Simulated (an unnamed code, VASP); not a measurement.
**One calculation of Ag, two programs**

File POSCAR:

```
Ag
1.0
    0.0000000000      2.0431000000      2.0431000000
    2.1146085000      0.0000000000      2.0431000000
    2.1146085000      2.0431000000      0.0000000000
Ag
1
Direct
    0.0000000000      0.0000000000      0.0000000000
```

The input INCAR.step1:

```
PREC     = Accurate       # precision mode
ENCUT    = 520            # plane-wave cutoff, eV
ISMEAR   = 0              # smearing method
SIGMA    = 0.15           # smearing width, eV
LREAL    = False          # projectors in reciprocal space
LASPH    = True           # aspherical terms in the spheres
NELM     = 100            # most SCF steps
NBANDS   = 12             # bands
GGA      = PE             # functional
ALGO     = Normal         # electronic algorithm
EDIFF    = 1E-4           # SCF threshold, eV
LWAVE    = True           # write WAVECAR
LCHARG   = False          # write CHGCAR
```

INCAR.step2

```
PREC     = Accurate       # precision mode
ENCUT    = 520            # plane-wave cutoff, eV
EDIFF    = 1E-7           # SCF threshold, eV
ISMEAR   = 0              # smearing method
SIGMA    = 0.15           # smearing width, eV
LREAL    = False          # projectors in reciprocal space
LASPH    = True           # aspherical terms in the spheres
NELM     = 100            # most SCF steps
ALGO     = Normal         # electronic algorithm
ISIF     = 2              # what is computed and relaxed
LWAVE    = False          # write WAVECAR
LCHARG   = False          # write CHGCAR
METAGGA  = R2SCAN         # meta-GGA
LMIXTAU  = True         
NBANDS   = 12             # bands
ISTART   = 1
```

KPOINTS

```
Automatic mesh
0
Gamma
  20 20 20
```

Input for the unnamed code:

```yaml
crystal:
  lattice:
    - [0.0, 2.0431, 2.0431]
    - [2.1146085, 0.0, 2.0431]
    - [2.1146085, 2.0431, 0.0]
  atoms:
    - { symbol: Ag, position: [0.0, 0.0, 0.0] }
basis:
  ecutwfc: 500
kpoints:
  mp_grid: { grid: [20, 20, 20] }
hamiltonian:
  xc: r2scan
scf:
  occupations: { method: gaussian, width: 0.15 }
output:
  forces: true
  stress: true
  eigenvalues: true
```

Change from the starting cell: strain +0.0350 x Voigt [1, 0, 0, 0, 0, 0], atoms carried along.

Alike in both runs: task single point; functional r2SCAN; k mesh 20 × 20 × 20; occupations gaussian, width 0.15 eV; no spin polarisation.

```csv
,VASP,unnamed code
version,VASP 6.6.1,unnamed code
potentials or method,"VASP PAW PBE potentials, release 64 (Ag)","scalar-relativistic, plane waves, PAW"
plane-wave cutoff (eV),520,500
valence electrons in the cell,11,19
```

The unnamed code gave:

```
gap on the k mesh at the Fermi level (eV)                     : none
pressure (GPa)                                                : -2.0
traceless stress, the component that is largest in VASP (GPa) : -0.89
```

Task: Which values does VASP return?

Result: gap on the k mesh at the Fermi level (eV): none; pressure (GPa): -1.9; traceless stress, the component that is largest in VASP (GPa): -0.90.

VASP's potentials were made for PBE, not for r2SCAN. A gap of «none» marks a metal or a gap that the smearing closes. VASP's potentials hold 11 valence electrons a cell and the unnamed code's 19, so a difference there can come from the potentials and not from the codes.

Time and hardware:

- unnamed code: 15 s of wall time on 1 thread of an AMD EPYC 7R43 (Zen 3), started by `dft run input.yaml --threads 1 --pin off --max-ram 2560MiB --backend cpu --events-out ev --progress --plain --runs-dir out`.

Each time is that of a single run on a shared host, so it is rough. A time includes anything else that the run computed. The unnamed code was a development build. These times show the scale of the cost.
